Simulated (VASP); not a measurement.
# Cr (P6/mmm) in VASP: a series of runs, part 2 of 2

VASP 6.6.1. The steps go on from the part before.

**4. Single point, PBE (10.43 Å³/atom)**

This run uses another cell than the first one, of 10.43 Å³/atom.

File INCAR:

```
PREC = Accurate
ENCUT = 520
EDIFF = 1E-7
ISMEAR = -1
SIGMA = 0.1
LREAL = F
LASPH = T
NELM = 60
ALGO = Normal
ISIF = 2
LWAVE = F
LCHARG = F
GGA = PE
NBANDS = 25
```

File KPOINTS:

```
Automatic mesh
0
Gamma
  10 10 15
```

File POSCAR:

```
Cr
1.0
    4.0571007839      0.0000000000      0.0000000000
   -2.0285503919      3.5135523446      0.0000000000
    0.0000000000      0.0000000000      2.1948794123
Cr
3
Direct
    1.0000000000      0.0000000000      0.0000000000
    0.3333333333      0.6666666667      0.5000000000
    0.6666666667      0.3333333333      0.5000000000
```

Potentials or basis: VASP PAW PBE potentials, release 64 (Cr_pv).

The run is started by

```sh
$ cat potpaw_PBE.64/Cr_pv/POTCAR > POTCAR
$ mpirun -np 1 vasp_std > vasp.out
```

OUTCAR:

```text
PREC = Accurate
   ENCUT = 520
   EDIFF = 1E-7
   ISMEAR = -1
   LREAL = F
   LASPH = T
   NELM = 60
   ISIF = 2
   GGA = PE

 ion  position               nearest neighbor table
   1  0.000  0.000  0.000-   2 2.59   3 2.59   2 2.59   3 2.59   2 2.59   2 2.59   3 2.59   3 2.59
                             3 2.59   3 2.59   2 2.59   2 2.59
   2  0.333  0.667  0.500-   3 2.34   3 2.34   3 2.34   1 2.59   1 2.59   1 2.59   1 2.59   1 2.59
                             1 2.59
   3  0.667  0.333  0.500-   2 2.34   2 2.34   2 2.34   1 2.59   1 2.59   1 2.59   1 2.59   1 2.59
                             1 2.59

  LATTYP: Found a hexagonal cell.
 ALAT       =     4.0571007839
 C/A-ratio  =     0.5409970147

  Lattice vectors:

 A1 = (   4.0571007839,   0.0000000000,   0.0000000000)
 A2 = (  -2.0285503919,   3.5135523446,   0.0000000000)
 A3 = (   0.0000000000,   0.0000000000,   2.1948794123)

Analysis of symmetry for initial positions (statically):
=====================================================================
 Subroutine PRICEL returns:
 Original cell was already a primitive cell.

 Routine SETGRP: Setting up the symmetry group for a
[... 167 lines left out ...]
  energy without entropy =      -26.99447534  energy(sigma->0) =      -27.06454660

 E-fermi :  12.4319     XC(G=0): -14.2426

 val. band max:       12.4295653369   @ k =   0.5000   0.0000   0.0667
 cond. band min:      12.4334254684   @ k =   0.1000   0.1000   0.4000
 fundamental gap:      0.0038601315
 Fermi energy:        12.4319036966

 k-point     1 :       0.0000    0.0000    0.0000
  band No.  band energies     occupation
      1     -30.8212      2.00000
      2     -30.8212      2.00000
      3     -30.7464      2.00000
      4     -30.7464      2.00000
      5     -29.9837      2.00000
      6     -29.9837      2.00000
[... 661 lines left out ...]
     24      15.0542      0.00000
     25      15.1757      0.00000

 [... further k-points ...]

------------------------ aborting loop because EDIFF is reached ----------------------------------------

  FORCE on cell =-STRESS in cart. coord.  units (eV):
  Direction    XX          YY          ZZ          XY          YZ          ZX
  --------------------------------------------------------------------------------------
  -------------------------------------------------------------------------------------
  Total        7.4239636      7.4239636      8.1202467      0.0000000      0.0000000      0.0000000
  in kB      380.1662205    380.1662205    415.8214797      0.0000000      0.0000000      0.0000000
  external PRESSURE =     392.0513069 kB  Pullay stress =       0.0000000 kB

 VOLUME and BASIS-vectors are now :
 -----------------------------------------------------------------------------
  energy-cutoff  :      520.00
  volume of cell :       31.29
      direct lattice vectors                 reciprocal lattice vectors
     4.057100784  0.000000000  0.000000000     0.246481429  0.142306120  0.000000000
    -2.028550392  3.513552345  0.000000000     0.000000000  0.284612239  0.000000000
     0.000000000  0.000000000  2.194879412     0.000000000  0.000000000  0.455605895

 POSITION                                       TOTAL-FORCE (eV/Angst)
 -----------------------------------------------------------------------------------
      0.00000      0.00000      0.00000        -0.000000      0.000000      0.000000
     -0.00000      2.34237      1.09744         0.000000     -0.000000     -0.000000
      2.02855      1.17118      1.09744        -0.000000      0.000000      0.000000
 -----------------------------------------------------------------------------------
    total drift:                               -0.000000      0.000000      0.000000

  FREE ENERGIE OF THE ION-ELECTRON SYSTEM (eV)
  ---------------------------------------------------
  free  energy   TOTEN  =       -27.1346178709 eV

  energy  without entropy=      -26.9944753377  energy(sigma->0) =      -27.06454660
```

OSZICAR:

```text
N       E                     dE             d eps       ncg     rms          rms(c)
DAV:   1     0.413733017369E+03    0.41373E+03   -0.20376E+04  5608   0.183E+03
DAV:   2    -0.120327021442E+02   -0.42577E+03   -0.41526E+03  5693   0.528E+02
DAV:   3    -0.304641756937E+02   -0.18431E+02   -0.17970E+02  6404   0.128E+02
DAV:   4    -0.308832463390E+02   -0.41907E+00   -0.41560E+00  6377   0.183E+01
DAV:   5    -0.308964730743E+02   -0.13227E-01   -0.13223E-01  6915   0.313E+00    0.246E+01
DAV:   6    -0.272244557622E+02    0.36720E+01   -0.18333E+01  5870   0.430E+01    0.308E+00
DAV:   7    -0.275546698046E+02   -0.33021E+00   -0.22026E+00  7108   0.189E+01    0.694E+00
DAV:   8    -0.271559683469E+02    0.39870E+00   -0.14450E+00  7063   0.121E+01    0.131E+00
DAV:   9    -0.271352049613E+02    0.20763E-01   -0.43452E-02  5984   0.229E+00    0.306E-01
DAV:  10    -0.271346396676E+02    0.56529E-03   -0.51566E-03  7262   0.742E-01    0.103E-01
DAV:  11    -0.271346400638E+02   -0.39618E-06   -0.30617E-04  6815   0.198E-01    0.584E-02
DAV:  12    -0.271346253558E+02    0.14708E-04   -0.78620E-05  6160   0.906E-02    0.218E-02
DAV:  13    -0.271346177242E+02    0.76315E-05   -0.12874E-05  7243   0.467E-02    0.443E-03
DAV:  14    -0.271346173964E+02    0.32783E-06   -0.93915E-07  6428   0.133E-02    0.151E-03
DAV:  15    -0.271346178230E+02   -0.42658E-06   -0.75730E-08  2906   0.352E-03    0.669E-04
DAV:  16    -0.271346178709E+02   -0.47893E-07   -0.25399E-08  2851   0.188E-03
   1 F= -.27134618E+02 E0= -.27064547E+02  d E =-.140143E+00
```

It took 2.3 min on 1 thread of Intel Xeon 8259CL, shared host; peak memory 0.19 GiB.

Results:

- Free energy: -27.1346 eV
- Pressure: 39.2 GPa
- Band gap on the k mesh: zero (bands 18 and 19 overlap by 1.14 eV)

Caveat: the cell stands under pressure; the run has no spin polarisation.

**5. Single point, PBE (10.90 Å³/atom)**

This run uses another cell than the first one, of 10.90 Å³/atom.

File INCAR:

```
ALGO     = Normal         # electronic algorithm
EDIFF    = 1E-6           # SCF threshold, eV
ENCUT    = 520            # plane-wave cutoff, eV
GGA      = PE             # functional
ISIF     = 2              # what is computed and relaxed
ISMEAR   = -1             # smearing method
LASPH    = True           # aspherical terms in the spheres
LCHARG   = False          # write CHGCAR
LREAL    = False          # projectors in reciprocal space
LWAVE    = False          # write WAVECAR
NBANDS   = 25             # bands
NELM     = 80             # most SCF steps
PREC     = Accurate       # precision mode
SIGMA    = 0.1            # smearing width, eV
```

File KPOINTS:

```
k-points
0
Gamma
  10 10 15
```

File POSCAR:

```
Cr
1.0
    4.1176634557      0.0000000000      0.0000000000
   -2.0588317278      3.5660011569      0.0000000000
    0.0000000000      0.0000000000      2.2276436369
Cr
3
Direct
    1.0000000000      0.0000000000      0.0000000000
    0.3333333333      0.6666666667      0.5000000000
    0.6666666667      0.3333333333      0.5000000000
```

Potentials or basis: VASP PAW PBE potentials, release 64 (Cr_pv).

The run is started by

```sh
$ cat potpaw_PBE.64/Cr_pv/POTCAR > POTCAR
$ mpirun -np 1 vasp_std > vasp.out
```

OUTCAR:

```text
EDIFF = 1E-6
   ENCUT = 520
   GGA = PE
   ISIF = 2
   ISMEAR = -1
   LASPH = True
   LREAL = False
   NELM = 80
   PREC = Accurate

 ion  position               nearest neighbor table
   1  0.000  0.000  0.000-   2 2.63   3 2.63   2 2.63   3 2.63   3 2.63   3 2.63   2 2.63   2 2.63
                             3 2.63   3 2.63   2 2.63   2 2.63
   2  0.333  0.667  0.500-   3 2.38   3 2.38   3 2.38   1 2.63   1 2.63   1 2.63   1 2.63   1 2.63
                             1 2.63
   3  0.667  0.333  0.500-   2 2.38   2 2.38   2 2.38   1 2.63   1 2.63   1 2.63   1 2.63   1 2.63
                             1 2.63

  LATTYP: Found a hexagonal cell.
 ALAT       =     4.1176634557
 C/A-ratio  =     0.5409970147

  Lattice vectors:

 A1 = (   4.1176634557,   0.0000000000,   0.0000000000)
 A2 = (  -2.0588317278,   3.5660011569,   0.0000000000)
 A3 = (   0.0000000000,   0.0000000000,   2.2276436369)

Analysis of symmetry for initial positions (statically):
=====================================================================
 Subroutine PRICEL returns:
 Original cell was already a primitive cell.

 Routine SETGRP: Setting up the symmetry group for a
 hexagonal supercell.

 Subroutine GETGRP returns: Found 24 space group operations
 (whereof 24 operations were pure point group operations)
 out of a pool of 24 trial point group operations.

The static configuration has the point symmetry D_6h.

Analysis of symmetry for dynamics (positions and initial velocities):
=====================================================================
 Subroutine PRICEL returns:
 Original cell was already a primitive cell.

 Routine SETGRP: Setting up the symmetry group for a
 hexagonal supercell.

 Subroutine GETGRP returns: Found 24 space group operations
 (whereof 24 operations were pure point group operations)
 out of a pool of 24 trial point group operations.

The dynamic configuration has the point symmetry D_6h.

[... 116 lines left out ...]
   EFERMI_NEDOS =   21; number of points for ismear=-14 and -15
   IALGO  =     38    algorithm
   IMIX   =      4    mixing-type and parameters
     AMIX     =   0.40;   BMIX     =  1.00
     AMIX_MAG =   1.60;   BMIX_MAG =  1.00
  volume/ion in A,a.u.               =      10.90        73.58
  Fermi-wavevector in a.u.,A,eV,Ry     =   1.690245  3.194100 38.870866  2.856928
  Thomas-Fermi vector in A             =   2.772227
   LORBIT       =      0    0 simple, 1 ext, 2 COOP (PROOUT), +10 PAW based schemes
   GGA     = PE    functional components
   LHFCALC =     F    Hartree Fock is set to
   AEXX    =    0.0000 exact exchange contribution
   IVDW    =     0    specifies the selected vdW correction
   LEPSILON=     F    determine dielectric tensor
   LRPA    =     F    only Hartree local field effects (RPA)
 non-spin polarized calculation
  energy-cutoff  :      520.00
  volume of cell :       32.71
 maximum number of plane-waves:       902
 NGX is ok and might be reduce to    32
   NGX = 15   NGY = 15   NGZ =  9

 number of electron      36.0000018 magnetization

 Free energy of the ion-electron system (eV)
  ---------------------------------------------------
  ext. energy  EPLUGINS =         0.00000000
  ---------------------------------------------------
  free energy    TOTEN  =       -27.40978449 eV

  energy without entropy =      -27.26393575  energy(sigma->0) =      -27.33686012

 E-fermi :  11.7536     XC(G=0): -13.9781

 val. band max:       11.7530622588   @ k =   0.3000   0.3000   0.2667
 cond. band min:      11.7577817102   @ k =   0.1000   0.1000   0.4667
 fundamental gap:      0.0047194514
 Fermi energy:        11.7536267656

 k-point     1 :       0.0000    0.0000    0.0000
  band No.  band energies     occupation
      1     -31.4531      2.00000
      2     -31.4531      2.00000
      3     -31.3947      2.00000
      4     -31.3947      2.00000
      5     -30.7256      2.00000
      6     -30.7255      2.00000
[... 661 lines left out ...]
     24      14.2296      0.00000
     25      14.3411      0.00000

 [... further k-points ...]

------------------------ aborting loop because EDIFF is reached ----------------------------------------

  FORCE on cell =-STRESS in cart. coord.  units (eV):
  Direction    XX          YY          ZZ          XY          YZ          ZX
  --------------------------------------------------------------------------------------
  -------------------------------------------------------------------------------------
  Total        4.5682177      4.5682177      5.0710511      0.0000000      0.0000000      0.0000000
  in kB      223.7583909    223.7583909    248.3879510      0.0000000      0.0000000      0.0000000
  external PRESSURE =     231.9682443 kB  Pullay stress =       0.0000000 kB

 VOLUME and BASIS-vectors are now :
 -----------------------------------------------------------------------------
  energy-cutoff  :      520.00
  volume of cell :       32.71
      direct lattice vectors                 reciprocal lattice vectors
     4.117663456  0.000000000  0.000000000     0.242856176  0.140213078  0.000000000
    -2.058831728  3.566001157  0.000000000     0.000000000  0.280426157  0.000000000
     0.000000000  0.000000000  2.227643637     0.000000000  0.000000000  0.448904835

 POSITION                                       TOTAL-FORCE (eV/Angst)
 -----------------------------------------------------------------------------------
      0.00000      0.00000      0.00000        -0.000000      0.000000      0.000000
     -0.00000      2.37733      1.11382         0.000000     -0.000000      0.000000
      2.05883      1.18867      1.11382        -0.000000      0.000000     -0.000000
 -----------------------------------------------------------------------------------
    total drift:                               -0.000000      0.000000      0.000000

  FREE ENERGIE OF THE ION-ELECTRON SYSTEM (eV)
  ---------------------------------------------------
  free  energy   TOTEN  =       -27.4097844923 eV

  energy  without entropy=      -27.2639357496  energy(sigma->0) =      -27.33686012
```

OSZICAR:

```text
N       E                     dE             d eps       ncg     rms          rms(c)
DAV:   1     0.413246654574E+03    0.41325E+03   -0.20538E+04  5600   0.182E+03
DAV:   2    -0.125670673900E+02   -0.42581E+03   -0.41538E+03  5706   0.527E+02
DAV:   3    -0.309538715100E+02   -0.18387E+02   -0.17890E+02  6321   0.126E+02
DAV:   4    -0.313922490250E+02   -0.43838E+00   -0.43377E+00  6371   0.185E+01
DAV:   5    -0.314056893706E+02   -0.13440E-01   -0.13431E-01  6932   0.313E+00    0.232E+01
DAV:   6    -0.274889080340E+02    0.39168E+01   -0.20789E+01  5900   0.449E+01    0.277E+00
DAV:   7    -0.277912034381E+02   -0.30230E+00   -0.19932E+00  7109   0.176E+01    0.673E+00
DAV:   8    -0.274319016175E+02    0.35930E+00   -0.13570E+00  7069   0.112E+01    0.135E+00
DAV:   9    -0.274103846004E+02    0.21517E-01   -0.39970E-02  6021   0.228E+00    0.278E-01
DAV:  10    -0.274098164758E+02    0.56812E-03   -0.56902E-03  7098   0.723E-01    0.101E-01
DAV:  11    -0.274098042129E+02    0.12263E-04   -0.25012E-04  7192   0.161E-01    0.610E-02
DAV:  12    -0.274097912435E+02    0.12969E-04   -0.50386E-05  6369   0.689E-02    0.175E-02
DAV:  13    -0.274097849548E+02    0.62887E-05   -0.59988E-06  5516   0.311E-02    0.356E-03
DAV:  14    -0.274097844923E+02    0.46254E-06   -0.43688E-07  2892   0.956E-03
   1 F= -.27409784E+02 E0= -.27336860E+02  d E =-.145849E+00
```

stdout:

```text
POSCAR found type information on POSCAR Cr
 POSCAR found :  1 types and       3 ions
 scaLAPACK will be used
 LDA part: xc-table for (Slater+PW92), standard interpolation
 POSCAR, INCAR and KPOINTS ok, starting setup
 FFT: planning ... GRIDC
 FFT: planning ... GRID_SOFT
 FFT: planning ... GRID
 WAVECAR not read
 entering main loop
```

Run time: 2.1 min. Hardware: 1 thread of Intel Xeon 8259CL, shared host; peak memory 0.2 GiB.

What came out:

* Free energy: -27.4098 eV
* Pressure: 23.2 GPa
* Band gap on the k mesh: zero (bands 18 and 19 overlap by 0.98 eV)

Stress tensor (GPa, compression positive):
```
22.38  0.00  0.00
 0.00 22.38  0.00
 0.00  0.00 24.84
```

Levels at points of the mesh, in eV from the Fermi level:
```tsv
k point	band 14	band 15	band 16	band 17	band 18	band 19	band 20	band 21	band 22	band 23
(0.00, 0.00, 0.00)	-2.32	-2.25	-2.25	-2.01	-0.39	-0.39	1.44	1.44	1.50	1.50
(0.50, 0.00, 0.00)	-2.67	-2.23	-1.97	-1.84	0.59	0.80	1.51	1.59	1.66	1.95
```

Caveat: the cell stands under pressure; the run has no spin polarisation. Spin polarisation is off, so any magnetic state and its effect on volume and gap are missing.

**6. Single point, PBE (11.38 Å³/atom)**

This run uses another cell than the first one, of 11.38 Å³/atom.

File INCAR:

```
PREC = Accurate ; ENCUT = 520
EDIFF = 1E-7 ; ISMEAR = -1
SIGMA = 0.1 ; LREAL = False
LASPH = True ; NELM = 100
ALGO = Normal ; ISIF = 2
LWAVE = False ; LCHARG = True
GGA = PE ; LELF = True
LVHAR = True ; NBANDS = 25
```

File KPOINTS:

```
Automatic mesh
0
Gamma
  10 10 15
```

File POSCAR:

```
Cr
1.0
    4.1764951678      0.0000000000      0.0000000000
   -2.0882475839      3.6169509141      0.0000000000
    0.0000000000      0.0000000000      2.2594714175
Cr
3
Direct
    1.0000000000      0.0000000000      0.0000000000
    0.3333333333      0.6666666667      0.5000000000
    0.6666666667      0.3333333333      0.5000000000
```

Potentials or basis: VASP PAW PBE potentials, release 64 (Cr_pv).

The run is started by

```sh
$ cat potpaw_PBE.64/Cr_pv/POTCAR > POTCAR
$ mpirun -np 1 vasp_std > vasp.out
```

Run time: 2.5 min. Hardware: 1 thread of Intel Xeon 8259CL, shared host; peak memory 0.2 GiB.

The run converged. Its results:

| Quantity | Value |
| --- | --- |
| Free energy | -27.5567 eV |
| Pressure | 10.2 GPa |
| Band gap on the k mesh | zero (bands 18 and 19 overlap by 0.85 eV) |

Stress tensor (GPa, compression positive):
```
 9.72  0.00  0.00
 0.00  9.72  0.00
 0.00  0.00 11.22
```

Levels at points of the mesh, in eV from the Fermi level:
```csv
k point,band 15,band 16,band 17,band 18,band 19,band 20,band 21,band 22
"(0.00, 0.00, 0.00)",-2.16,-2.16,-1.90,-0.35,-0.35,1.37,1.37,1.43
"(0.50, 0.00, 0.00)",-2.09,-1.87,-1.72,0.49,0.78,1.42,1.52,1.57
```

Caveat: the cell stands under pressure; the run has no spin polarisation. Spin polarisation is off, so any magnetic state and its effect on volume and gap are missing.

**7. Summary**

| spin | cell | smearing | gap on the mesh (eV) | pressure (GPa) |
| --- | --- | --- | --- | --- |
| collinear, ferromagnetic start | a = 4.398, b = 4.398, c = 2.374 Å, angles 90.0, 90.0, 120.0°, 3 atoms | fermi-dirac 0.05 eV | none | -21.0 |
| off | a = 4.057, b = 4.057, c = 2.195 Å, angles 90.0, 90.0, 120.0°, 3 atoms | fermi-dirac 0.1 eV | none | 39.2 |
| off | a = 4.118, b = 4.118, c = 2.228 Å, angles 90.0, 90.0, 120.0°, 3 atoms | fermi-dirac 0.1 eV | none | 23.2 |
| off | a = 4.176, b = 4.176, c = 2.259 Å, angles 90.0, 90.0, 120.0°, 3 atoms | fermi-dirac 0.1 eV | none | 10.2 |

Alike in all rows: task single point; level PBE; potentials or basis VASP PAW PBE potentials, release 64 (Cr_pv); k mesh 10 × 10 × 15; cutoff (eV) 520.

Caveats: the cell stands under pressure (at least some runs); the cell stands under tension (at least some runs).

Total energies depend on the potentials used, so only differences within one code and one set of settings carry meaning.
